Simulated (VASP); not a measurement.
# CuI (F-43m) in VASP: single point with LDA

Aim: the single point of CuI with LDA.

Program: VASP 6.6.1. These are calculated values, not measurements. Logs are shortened: lines on timing, memory, paths and dates and some standing lists are left out, and cuts for length are marked.

### 1 The cell of the first run

It takes space group F-43m (No. 216, cubic). Conventional cell: a = 6.063 Å, b = 6.063 Å, c = 6.063 Å, α = 90.00°, β = 90.00°, γ = 90.00°. Within 3.5 Å of Cu (site symmetry -43m) lie 4 I at 2.63 Å. I (site symmetry -43m) has 4 Cu at 2.63 Å within 3.5 Å.

### 2 Single point, LDA, non-collinear spin, zero start, spin-orbit coupling

Contents of INCAR:

```
SYSTEM = CuI
PREC = Accurate
ENCUT = 600
EDIFF = 1E-6
ISMEAR = 0
SIGMA = 0.01
LREAL = .False.
LASPH = .True.
NELM = 200
ALGO = Normal
ISIF = 2
LWAVE = .False.
LCHARG = .True.
LNONCOLLINEAR = .True.
MAGMOM = 0 0 0 0 0 0
LORBIT = 11
LSORBIT = .True.
GGA_COMPAT = .False.
LORBMOM = .True.
LMAXMIX = 4
GGA = CA
LVHAR = .True.
NBANDS = 30
```

Contents of KPOINTS:

```
Automatic mesh
0
Gamma
  6 6 6
  0 0 0
```

Contents of POSCAR:

```
CuI
1.0
    0.0000000000      3.0315000000      3.0315000000
    3.0315000000      0.0000000000      3.0315000000
    3.0315000000      3.0315000000      0.0000000000
Cu I
1 1
Direct
    0.2500000000      0.2500000000      0.2500000000
    0.0000000000      0.0000000000      0.0000000000
```

Potentials or basis: VASP PAW LDA potentials, release 64 (Cu, I).

The run is started by

```
$ cat potpaw_LDA.64/Cu/POTCAR potpaw_LDA.64/I/POTCAR > POTCAR
$ mpirun -np 1 vasp_ncl > vasp.out
```

OUTCAR:

```text
SYSTEM = CuI
   PREC = Accurate
   ENCUT = 600
   EDIFF = 1E-6
   ISMEAR = 0
   LREAL = .False.
   LASPH = .True.
   NELM = 200
   ISIF = 2
   LNONCOLLINEAR = .True.
   LORBIT = 11
   LSORBIT = .True.
   GGA = CA

 ion  position               nearest neighbor table
   1  0.250  0.250  0.250-   2 2.63   2 2.63   2 2.63   2 2.63
   2  0.000  0.000  0.000-   1 2.63   1 2.63   1 2.63   1 2.63

  LATTYP: Found a face centered cubic cell.
 ALAT       =     6.0630000000

  Lattice vectors:

 A1 = (   0.0000000000,   3.0315000000,   3.0315000000)
 A2 = (   3.0315000000,   0.0000000000,   3.0315000000)
 A3 = (   3.0315000000,   3.0315000000,   0.0000000000)

Analysis of symmetry for initial positions (statically):
=====================================================================
 Subroutine PRICEL returns:
 Original cell was already a primitive cell.

 Routine SETGRP: Setting up the symmetry group for a
 face centered cubic supercell.

 Subroutine GETGRP returns: Found 24 space group operations
 (whereof 24 operations were pure point group operations)
 out of a pool of 48 trial point group operations.

The static configuration has the point symmetry T_d .

Analysis of symmetry for dynamics (positions and initial velocities):
=====================================================================
 Subroutine PRICEL returns:
 Original cell was already a primitive cell.

 Routine SETGRP: Setting up the symmetry group for a
 face centered cubic supercell.

 Subroutine GETGRP returns: Found 24 space group operations
 (whereof 24 operations were pure point group operations)
 out of a pool of 48 trial point group operations.

The dynamic configuration has the point symmetry T_d .

Analysis of structural, dynamic, and magnetic symmetry:
=====================================================================
 Subroutine PRICEL returns:
 Original cell was already a primitive cell.

 Routine SETGRP: Setting up the symmetry group for a
 face centered cubic supercell.

 Subroutine GETGRP returns: Found 24 space group operations
 (whereof 24 operations were pure point group operations)
 out of a pool of 48 trial point group operations.

The overall configuration has the point symmetry T_d .

 Subroutine INISYM returns: Found 24 space group operations
 (whereof 24 operations are pure point group operations),
 and found     1 'primitive' translations

----------------------------------------------------------------------------------------

                                     Primitive cell

  volume of cell :      55.7189

  direct lattice vectors                    reciprocal lattice vectors
     0.000000000  3.031500000  3.031500000    -0.164934851  0.164934851  0.164934851
     3.031500000  0.000000000  3.031500000     0.164934851 -0.164934851  0.164934851
     3.031500000  3.031500000  0.000000000     0.164934851  0.164934851 -0.164934851

  length of vectors
     4.287188414  4.287188414  4.287188414     0.285675541  0.285675541  0.285675541

  position of ions in fractional coordinates (direct lattice)
     0.250000000  0.250000000  0.250000000
     0.000000000  0.000000000  0.000000000

  ion indices of the primitive-cell ions
   primitive index   ion index
                 1           1
                 2           2

----------------------------------------------------------------------------------------

 KPOINTS: Automatic mesh

Automatic generation of k-mesh.
 Grid dimensions read from file:
 generate k-points for:    6    6    6

 Generating k-lattice:

  Cartesian coordinates                     Fractional coordinates (reciprocal lattice)
    -0.027489142  0.027489142  0.027489142     0.166666667  0.000000000  0.000000000
     0.027489142 -0.027489142  0.027489142     0.000000000  0.166666667  0.000000000
     0.027489142  0.027489142 -0.027489142     0.000000000  0.000000000  0.166666667

[... 95 lines left out ...]
 number of electron      18.0000006 magnetization       0.0000000      0.0000000      0.0000000

 number of electron      18.0000006 magnetization      -0.0000000     -0.0000000     -0.0000000

 Free energy of the ion-electron system (eV)
  ---------------------------------------------------
  ext. energy  EPLUGINS =         0.00000000
  ---------------------------------------------------
  free energy    TOTEN  =        -7.05302342 eV

  energy without entropy =       -7.05302342  energy(sigma->0) =       -7.05302342

 E-fermi :   4.4150     XC(G=0):  -9.3089

 val. band max:        4.3390360899   @ k =   0.0000   0.0000   0.0000
 cond. band min:       5.1647039382   @ k =   0.0000   0.0000   0.0000
 fundamental gap:      0.8256678483
 Fermi energy:         4.4150211446

 k-point     1 :       0.0000    0.0000    0.0000
  band No.  band energies     occupation
      1      -9.8071      1.00000
      2      -9.8071      1.00000
      3       0.1374      1.00000
      4       0.1374      1.00000
      5       0.6859      1.00000
      6       0.6859      1.00000
[... 715 lines left out ...]
     29      15.7238      0.00000
     30      15.7761      0.00000

------------------------ aborting loop because EDIFF is reached ----------------------------------------

  FORCE on cell =-STRESS in cart. coord.  units (eV):
  Direction    XX          YY          ZZ          XY          YZ          ZX
  --------------------------------------------------------------------------------------
  -------------------------------------------------------------------------------------
  Total       -1.4305830     -1.4305830     -1.4305830      0.0000000      0.0000000      0.0000000
  in kB      -41.1358926    -41.1358926    -41.1358926      0.0000000      0.0000000      0.0000000
  external PRESSURE =     -41.1358926 kB  Pullay stress =       0.0000000 kB

 VOLUME and BASIS-vectors are now :
 -----------------------------------------------------------------------------
  energy-cutoff  :      600.00
  volume of cell :       55.72
      direct lattice vectors                 reciprocal lattice vectors
     0.000000000  3.031500000  3.031500000    -0.164934851  0.164934851  0.164934851
     3.031500000  0.000000000  3.031500000     0.164934851 -0.164934851  0.164934851
     3.031500000  3.031500000  0.000000000     0.164934851  0.164934851 -0.164934851

 POSITION                                       TOTAL-FORCE (eV/Angst)
 -----------------------------------------------------------------------------------
      1.51575      1.51575      1.51575         0.000000      0.000000      0.000000
      0.00000      0.00000      0.00000        -0.000000     -0.000000     -0.000000
 -----------------------------------------------------------------------------------
    total drift:                                0.000000      0.000000      0.000000

  FREE ENERGIE OF THE ION-ELECTRON SYSTEM (eV)
  ---------------------------------------------------
  free  energy   TOTEN  =        -7.0530234172 eV

  energy  without entropy=       -7.0530234172  energy(sigma->0) =       -7.05302342

 orbital moment (x)

 # of ion     p       d       tot
 ----------------------------------------
  1        -0.000   0.000   0.000
  2        -0.000   0.000   0.000
 ----------------------------------------
           -0.000   0.000   0.000

 orbital moment (y)

 # of ion     p       d       tot
 ----------------------------------------
  1        -0.000  -0.000  -0.000
  2         0.000  -0.000   0.000
 ----------------------------------------
           -0.000  -0.000  -0.000

 orbital moment (z)

 # of ion     p       d       tot
 ----------------------------------------
  1        -0.000  -0.000  -0.000
  2        -0.000  -0.000  -0.000
 ----------------------------------------
           -0.000  -0.000  -0.000

 Spin-Orbit-Coupling matrix elements

 Ion:    1  E_soc:     -0.0102530
 l=   1
     0.0000000    -0.0004020    -0.0004020
    -0.0004020     0.0000000    -0.0004020
    -0.0004020    -0.0004020     0.0000000
 l=   2
     0.0000000    -0.0002609     0.0000000    -0.0002609    -0.0010459
    -0.0002609     0.0000000    -0.0007844    -0.0002609    -0.0002615
     0.0000000    -0.0007844     0.0000000    -0.0007844     0.0000000
    -0.0002609    -0.0002609    -0.0007844     0.0000000    -0.0002615
    -0.0010459    -0.0002615     0.0000000    -0.0002615     0.0000000
 l=   3
     0.0000000     0.0000000     0.0000000     0.0000000     0.0000000     0.0000000     0.0000000
     0.0000000     0.0000000     0.0000000     0.0000000     0.0000000     0.0000000     0.0000000
     0.0000000     0.0000000     0.0000000     0.0000000     0.0000000     0.0000000     0.0000000
     0.0000000     0.0000000     0.0000000     0.0000000     0.0000000     0.0000000     0.0000000
     0.0000000     0.0000000     0.0000000     0.0000000     0.0000000     0.0000000     0.0000000
     0.0000000     0.0000000     0.0000000     0.0000000     0.0000000     0.0000000     0.0000000
     0.0000000     0.0000000     0.0000000     0.0000000     0.0000000     0.0000000     0.0000000

 Ion:    2  E_soc:     -0.2668301
 l=   1
     0.0000000    -0.0443292    -0.0443292
    -0.0443292     0.0000000    -0.0443292
    -0.0443292    -0.0443292     0.0000000
 l=   2
     0.0000000    -0.0000488     0.0000000    -0.0000488    -0.0000937
    -0.0000488     0.0000000    -0.0000703    -0.0000488    -0.0000234
     0.0000000    -0.0000703     0.0000000    -0.0000703     0.0000000
    -0.0000488    -0.0000488    -0.0000703     0.0000000    -0.0000234
    -0.0000937    -0.0000234     0.0000000    -0.0000234     0.0000000
 l=   3
     0.0000000     0.0000000     0.0000000     0.0000000     0.0000000     0.0000000     0.0000000
     0.0000000     0.0000000     0.0000000     0.0000000     0.0000000     0.0000000     0.0000000
     0.0000000     0.0000000     0.0000000     0.0000000     0.0000000     0.0000000     0.0000000
     0.0000000     0.0000000     0.0000000     0.0000000     0.0000000     0.0000000     0.0000000
     0.0000000     0.0000000     0.0000000     0.0000000     0.0000000     0.0000000     0.0000000
     0.0000000     0.0000000     0.0000000     0.0000000     0.0000000     0.0000000     0.0000000
     0.0000000     0.0000000     0.0000000     0.0000000     0.0000000     0.0000000     0.0000000

 total charge

# of ion       s       p       d       tot
------------------------------------------
    1        0.337   0.265   9.334   9.936
    2        1.497   2.746   0.052   4.295
--------------------------------------------------
tot          1.834   3.011   9.386  14.231

 magnetization (x)

# of ion       s       p       d       tot
------------------------------------------
    1       -0.000   0.000   0.000  -0.000
    2        0.000  -0.000  -0.000  -0.000
--------------------------------------------------
tot         -0.000  -0.000   0.000  -0.000

 magnetization (y)

# of ion       s       p       d       tot
------------------------------------------
    1        0.000   0.000   0.000   0.000
    2       -0.000  -0.000  -0.000  -0.000
--------------------------------------------------
tot          0.000   0.000  -0.000   0.000

 magnetization (z)

# of ion       s       p       d       tot
------------------------------------------
    1       -0.000   0.000  -0.000   0.000
    2       -0.000  -0.000   0.000  -0.000
--------------------------------------------------
tot         -0.000   0.000  -0.000  -0.000
```

It took 2.7 min on 1 thread of Intel Xeon 8481C, shared host; peak memory 0.32 GiB.

What came out:

| Item | Value |
| --- | --- |
| Free energy | -7.0530 eV |
| Pressure | -4.1 GPa |
| Net moment | 0.00 μB per cell |
| Valence electrons inside the program's atomic spheres | Cu 9.94; I 4.29 |

Moments on the atoms (μB; x, y, z):
```
Cu  0.00 0.00 0.00
I   0.00 0.00 0.00
```

Caveat: the cell stands under tension.
